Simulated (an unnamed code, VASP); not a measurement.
**One calculation of AlN, two programs**

The input INCAR:

```
  PREC = Accurate
  ENCUT = 520
  EDIFF = 1E-7
  ISMEAR = 0
  SIGMA = 0.05
  LREAL = F
  LASPH = T
  NELM = 60
  ALGO = Normal
  ISIF = 2
  LWAVE = F
  LCHARG = F
  GGA = PE
  NBANDS = 36
```

Contents of KPOINTS:

```
Automatic mesh
0
Gamma
  5 7 3
```

The input POSCAR:

```
AlN
1.0
    4.4031742006      0.0000000000      0.0000000000
    0.0000000000      2.2015871003     -2.2015871003
    0.0000000000      6.7815379962      6.7815379962
Al N
6 6
Direct
    0.0000000000      0.0000000000      0.2434669314
    0.5000000000      0.5000000000      0.4057890404
    0.0000000000      0.0000000000      0.5681111495
    0.5000000000      0.5000000000      0.7304332585
    0.0000000000      0.0000000000      0.8927553676
    0.5000000000      0.5000000000      0.0811448223
    0.7500000000      0.0000000000      0.4057890404
    0.2500000000      0.5000000000      0.5681111495
    0.7500000000      0.0000000000      0.7304332585
    0.2500000000      0.5000000000      0.8927553676
    0.7500000000      0.0000000000      0.0811448223
    0.2500000000      0.5000000000      0.2434669314
```

Input for the unnamed code:

```yaml
crystal:
  lattice:
    - [4.4031742006, 0.0, 0.0]
    - [0.0, 2.2015871003, -2.2015871003]
    - [0.0, 6.7815379962, 6.7815379962]
  atoms:
    - { symbol: Al, position: [0.0, 0.0, 0.2434669314] }
    - { symbol: Al, position: [0.5, 0.5, 0.4057890404] }
    - { symbol: Al, position: [0.0, 0.0, 0.5681111495] }
    - { symbol: Al, position: [0.5, 0.5, 0.7304332585] }
    - { symbol: Al, position: [0.0, 0.0, 0.8927553676] }
    - { symbol: Al, position: [0.5, 0.5, 0.0811448223] }
    - { symbol: "N", position: [0.75, 0.0, 0.4057890404] }
    - { symbol: "N", position: [0.25, 0.5, 0.5681111495] }
    - { symbol: "N", position: [0.75, 0.0, 0.7304332585] }
    - { symbol: "N", position: [0.25, 0.5, 0.8927553676] }
    - { symbol: "N", position: [0.75, 0.0, 0.0811448223] }
    - { symbol: "N", position: [0.25, 0.5, 0.2434669314] }
basis:
  ecutwfc: 420
kpoints:
  mp_grid: { grid: [5, 7, 3] }
hamiltonian:
  xc: pbe
scf:
  occupations: { method: gaussian, width: 0.05 }
output:
  forces: true
  stress: true
  eigenvalues: true
```

Alike in both runs: task single point; functional PBE; k mesh 5 × 7 × 3; occupations gaussian, width 0.05 eV; no spin polarisation.

|  | VASP | unnamed code |
| --- | --- | --- |
| version | VASP 6.6.1 | unnamed code |
| potentials or method | VASP PAW PBE potentials, release 64 (Al, N) | scalar-relativistic, plane waves, PAW |
| plane-wave cutoff (eV) | 520 | 420 |
| valence electrons in the cell | 48 | 48 |

```csv
,VASP,unnamed code,unnamed code less VASP
gap on the k mesh at the Fermi level (eV),3.14,3.15,+0.007
least direct gap on the mesh (eV),3.15,3.16,+0.007
pressure (GPa),-3.9,-3.6,+0.26
"traceless stress, the component that is largest in VASP (GPa)",-4.01,-3.98,+0.024
rms of the force components (eV/Å),0.400,0.400,-0.0006
```

Atom by atom the forces differ by 0.001 eV/Å (rms over components). With one functional, cell and mesh, what is left measures potentials, basis and numerics.

Cost of the runs:

- unnamed code: 4.4 s of wall time on 2 threads of an Arm Neoverse V2, started by `dft run input.yaml --threads 2 --pin off --max-ram 5120MiB --backend cpu --events-out ev --progress --plain --runs-dir out`.

Each time is that of a single run on a shared host, so it is rough. A run may also have computed things that aren't shown. The unnamed code was a development build. These times show the scale of the cost.
